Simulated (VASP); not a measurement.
# K (Fm-3m) in VASP: elastic constants with PBEsol

Aim: the elastic constants of K with PBEsol.

Program: VASP 6.6.1. These are calculated values, not measurements. Logs are shortened: lines on timing, memory, paths and dates and some standing lists are left out, and cuts for length are marked.

**1. The cell of the first run**

The structure is cubic, space group Fm-3m (No. 225). Conventional cell: a = 4.898 Å, b = 4.898 Å, c = 4.898 Å, α = 90.00°, β = 90.00°, γ = 90.00°. K (site symmetry m-3m) has 12 K at 3.46 Å within 4.6 Å.

This isn't the form of K at room conditions, which is bcc.

**2. Elastic constants, PBEsol**

Input file INCAR:

```
SYSTEM = K
PREC = Accurate
ENCUT = 600
EDIFF = 1E-8
ISMEAR = -1
SIGMA = 0.1
LREAL = .FALSE.
LASPH = .TRUE.
NELM = 60
ALGO = Normal
ISIF = 3
LWAVE = .FALSE.
LCHARG = .FALSE.
GGA = PS
IBRION = 6
NFREE = 2
POTIM = 0.015
NSW = 1
```

Input file KPOINTS:

```
regular mesh
0
G
  18 18 18
  0 0 0
```

Input file POSCAR:

```
K
1.0
    0.0000000000      2.4489181207      2.4489181207
    2.4489181207      0.0000000000      2.4489181207
    2.4489181207      2.4489181207      0.0000000000
K
1
Direct
    0.0000000000      0.0000000000      0.0000000000
```

Potentials or basis: VASP PAW PBE potentials, release 64 (K_sv).

Started as:

```console
> cat potpaw_PBE.64/K_sv/POTCAR > POTCAR
> mpirun -np 1 vasp_std > vasp.out
```

OUTCAR:

```text
SYSTEM = K
   PREC = Accurate
   ENCUT = 600
   EDIFF = 1E-8
   ISMEAR = -1
   LREAL = .FALSE.
   LASPH = .TRUE.
   NELM = 60
   ISIF = 3
   GGA = PS
   IBRION = 6
   NFREE = 2
   POTIM = 0.015
   NSW = 1

 ion  position               nearest neighbor table
   1  0.000  0.000  0.000-

  LATTYP: Found a face centered cubic cell.
 ALAT       =     4.8978362414

  Lattice vectors:

 A1 = (   0.0000000000,   2.4489181207,   2.4489181207)
 A2 = (   2.4489181207,   0.0000000000,   2.4489181207)
 A3 = (   2.4489181207,   2.4489181207,   0.0000000000)

Analysis of symmetry for initial positions (statically):
=====================================================================
 Subroutine PRICEL returns:
 Original cell was already a primitive cell.

 Routine SETGRP: Setting up the symmetry group for a
 face centered cubic supercell.

 Subroutine GETGRP returns: Found 48 space group operations
 (whereof 48 operations were pure point group operations)
 out of a pool of 48 trial point group operations.

The static configuration has the point symmetry O_h .

Analysis of symmetry for dynamics (positions and initial velocities):
=====================================================================
 Subroutine PRICEL returns:
 Original cell was already a primitive cell.

 Routine SETGRP: Setting up the symmetry group for a
 face centered cubic supercell.

 Subroutine GETGRP returns: Found 48 space group operations
 (whereof 48 operations were pure point group operations)
 out of a pool of 48 trial point group operations.

The dynamic configuration has the point symmetry O_h .

 Subroutine INISYM returns: Found 48 space group operations
 (whereof 48 operations are pure point group operations),
 and found     1 'primitive' translations

----------------------------------------------------------------------------------------

                                     Primitive cell

  volume of cell :      29.3733

  direct lattice vectors                    reciprocal lattice vectors
     0.000000000  2.448918121  2.448918121    -0.204171792  0.204171792  0.204171792
     2.448918121  0.000000000  2.448918121     0.204171792 -0.204171792  0.204171792
     2.448918121  2.448918121  0.000000000     0.204171792  0.204171792 -0.204171792

  length of vectors
     3.463293219  3.463293219  3.463293219     0.353635916  0.353635916  0.353635916

  position of ions in fractional coordinates (direct lattice)
     0.000000000  0.000000000  0.000000000

  ion indices of the primitive-cell ions
   primitive index   ion index
                 1           1

----------------------------------------------------------------------------------------

 KPOINTS: regular mesh

Automatic generation of k-mesh.
 Grid dimensions read from file:
 generate k-points for:   18   18   18

 Generating k-lattice:

  Cartesian coordinates                     Fractional coordinates (reciprocal lattice)
    -0.011342877  0.011342877  0.011342877     0.055555556  0.000000000  0.000000000
     0.011342877 -0.011342877  0.011342877     0.000000000  0.055555556  0.000000000
     0.011342877  0.011342877 -0.011342877     0.000000000  0.000000000  0.055555556

  Length of vectors
     0.019646440  0.019646440  0.019646440

[... 92 lines left out ...]

 number of electron       9.0000000 magnetization

 Free energy of the ion-electron system (eV)
  ---------------------------------------------------
  ext. energy  EPLUGINS =         0.00000000
  ---------------------------------------------------
  free energy    TOTEN  =        -0.10346968 eV

  energy without entropy =       -0.07209036  energy(sigma->0) =       -0.08778002

------------------------ aborting loop because EDIFF is reached ----------------------------------------

  FORCE on cell =-STRESS in cart. coord.  units (eV):
  Direction    XX          YY          ZZ          XY          YZ          ZX
  --------------------------------------------------------------------------------------
  -------------------------------------------------------------------------------------
  Total        2.7561274      2.7561274      2.7561274     -0.0000000      0.0000000     -0.0000000
  in kB      150.3339521    150.3339521    150.3339521     -0.0000000      0.0000000     -0.0000000
  external PRESSURE =     150.3339521 kB  Pullay stress =       0.0000000 kB
[... 86 lines left out ...]
  FREE ENERGIE OF THE ION-ELECTRON SYSTEM (eV)
  ---------------------------------------------------
  free  energy   TOTEN  =        -0.0612954763 eV

  energy  without entropy=       -0.0299745320  energy(sigma->0) =       -0.04563500

[... ionic steps 4 to 12 ...]

--------------------------------------- Ionic step       13  -------------------------------------------

 number of electron       9.0000000 magnetization

------------------------ aborting loop because EDIFF is reached ----------------------------------------
[... 65 lines left out ...]
--------------------------------------- Ionic step       15  -------------------------------------------

 number of electron       9.0000000 magnetization

 Free energy of the ion-electron system (eV)
  ---------------------------------------------------
  ext. energy  EPLUGINS =         0.00000000
  ---------------------------------------------------
  free energy    TOTEN  =        -0.10347022 eV

  energy without entropy =       -0.07209089  energy(sigma->0) =       -0.08778055

 E-fermi :   3.0976     XC(G=0):  -8.6140

 val. band max:        3.0960659677   @ k =  -0.2778   0.2222   0.0000
 cond. band min:       3.1116161610   @ k =  -0.3333   0.1667   0.0556
 fundamental gap:      0.0155501933
 Fermi energy:         3.0976178440

 k-point     1 :       0.0000    0.0000    0.0000
  band No.  band energies     occupation
      1     -29.1727      2.00000
      2     -12.1815      2.00000
      3     -12.1815      2.00000
      4     -12.1815      2.00000
      5      -0.3447      2.00000
      6       7.6401      0.00000
      7       7.6401      0.00000
      8       7.6401      0.00000
[... 243 lines left out ...]
 k-point    24 :      -0.2222    0.0556    0.0000
  band No.  band energies     occupation
      1     -29.0832      2.00000
      2     -12.7506      2.00000
      3     -12.2802      2.00000
      4     -12.2306      2.00000
      5       1.1610      2.00000
      6       6.0727      0.00000
      7       7.7272      0.00000
      8       7.9527      0.00000

 [... further k-points ...]

------------------------ aborting loop because EDIFF is reached ----------------------------------------

  FORCE on cell =-STRESS in cart. coord.  units (eV):
  Direction    XX          YY          ZZ          XY          YZ          ZX
  --------------------------------------------------------------------------------------
  -------------------------------------------------------------------------------------
  Total        2.7562605      2.7562605      2.7562605     -0.0000000      0.0000000     -0.0000000
  in kB      150.3412131    150.3412131    150.3412131     -0.0000000      0.0000000     -0.0000000
  external PRESSURE =     150.3412131 kB  Pullay stress =       0.0000000 kB
[... 16 lines left out ...]
  FREE ENERGIE OF THE ION-ELECTRON SYSTEM (eV)
  ---------------------------------------------------
  free  energy   TOTEN  =        -0.1034702158 eV

  energy  without entropy=       -0.0720908925  energy(sigma->0) =       -0.08778055

 INTERNAL STRAIN TENSORS FROM STRAINED CELLS
 ============================================

 INTERNAL STRAIN TENSOR FOR ION    1 for displacements in x,y,z  (eV/Angst):
          X           Y           Z          XY          YZ          ZX
  --------------------------------------------------------------------------------
  x    -0.00000     0.00000     0.00000     0.00000    -0.00000     0.00000
  y    -0.00000     0.00000    -0.00000    -0.00000     0.00000     0.00000
  z     0.00000    -0.00000     0.00000     0.00000     0.00000     0.00000

 INTERNAL STRAIN TENSORS FROM DISPLACED ATOMS
 ============================================

 INTERNAL STRAIN TENSOR FOR ION    1 for displacements in x,y,z  (eV/Angst):
          X           Y           Z          XY          YZ          ZX
  --------------------------------------------------------------------------------
  x     0.00000     0.00000     0.00000     0.00000     0.00000     0.00000
  y     0.00000     0.00000     0.00000     0.00000     0.00000     0.00000
  z     0.00000     0.00000     0.00000     0.00000     0.00000     0.00000

 Eigenvectors and eigenvalues of the dynamical matrix
 ----------------------------------------------------

   1 f  =    0.000000 THz     0.000000 2PiTHz    0.000000 cm-1     0.000000 meV
             X         Y         Z           dx          dy          dz
      0.000000  0.000000  0.000000     1.000000    0.000000    0.000000

   2 f  =    0.000000 THz     0.000000 2PiTHz    0.000000 cm-1     0.000000 meV
             X         Y         Z           dx          dy          dz
      0.000000  0.000000  0.000000     0.000000    1.000000    0.000000

   3 f  =    0.000000 THz     0.000000 2PiTHz    0.000000 cm-1     0.000000 meV
             X         Y         Z           dx          dy          dz
      0.000000  0.000000  0.000000     0.000000    0.000000    1.000000

--------------------------------------------------------------------------------------------------------

 ELASTIC MODULI CONTR FROM IONIC RELAXATION (kBar)
 Direction    XX          YY          ZZ          XY          YZ          ZX
 --------------------------------------------------------------------------------
 XX           0.0000      0.0000      0.0000      0.0000      0.0000      0.0000
 YY           0.0000      0.0000      0.0000      0.0000      0.0000      0.0000
 ZZ           0.0000      0.0000      0.0000      0.0000      0.0000      0.0000
 XY           0.0000      0.0000      0.0000      0.0000      0.0000      0.0000
 YZ           0.0000      0.0000      0.0000      0.0000      0.0000      0.0000
 ZX           0.0000      0.0000      0.0000      0.0000      0.0000      0.0000
 --------------------------------------------------------------------------------

 TOTAL ELASTIC MODULI (kBar)
 Direction    XX          YY          ZZ          XY          YZ          ZX
 --------------------------------------------------------------------------------
 XX         246.0138    197.9248    197.9248     -0.0000      0.0000      0.0000
 YY         197.9248    246.0138    197.9248     -0.0000      0.0000     -0.0000
 ZZ         197.9248    197.9248    246.0138      0.0000     -0.0000     -0.0000
 XY          -0.0000     -0.0000      0.0000     82.2678     -0.0000     -0.0000
 YZ           0.0000      0.0000     -0.0000     -0.0000     82.2678      0.0000
 ZX           0.0000     -0.0000     -0.0000     -0.0000      0.0000     82.2678
 --------------------------------------------------------------------------------
```

Wall time 24 min (1 thread of AMD EPYC 9R45 (Zen 5), shared host); peak memory 0.75 GiB.

Results:

```yaml
Elastic_constants_C11_C12_C44: 40, 35, 8 GPa
Voigt_bulk_modulus: 36 GPa
```

Elastic tensor in Voigt notation (GPa, in the Cartesian axes of the cell as first typed):
```
40 35 35  0  0  0
35 40 35  0  0  0
35 35 40  0  0  0
 0  0  0  8  0  0
 0  0  0  0  8  0
 0  0  0  0  0  8
```

Clamped-ion elastic tensor (GPa):
```
40 35 35  0  0  0
35 40 35  0  0  0
35 35 40  0  0  0
 0  0  0  8  0  0
 0  0  0  0  8  0
 0  0  0  0  0  8
```

On the elastic constants: the cell is under a pressure of 15.0 GPa, the mean of the first three numbers on OUTCAR's first "in kB" line. VASP's IBRION = 6 tables leave the pressure out of the nine constants of the upper-left block (C11, C12, …, C33). This is a convention, and it matters only for a stressed cell: the moduli and the test of stability need the slopes of stress against strain, which include it. So 15.0 GPa was added to those nine, and the others, such as C44, are unchanged. That makes C11 40 GPa in place of 25, and the Voigt bulk modulus 36 GPa in place of 21. The table in the OUTCAR excerpt is as VASP printed it.

Caveat: the cell is under stress, which shifts elastic constants; the PAW data sets were made with another functional, which shifts forces and pressure a little.
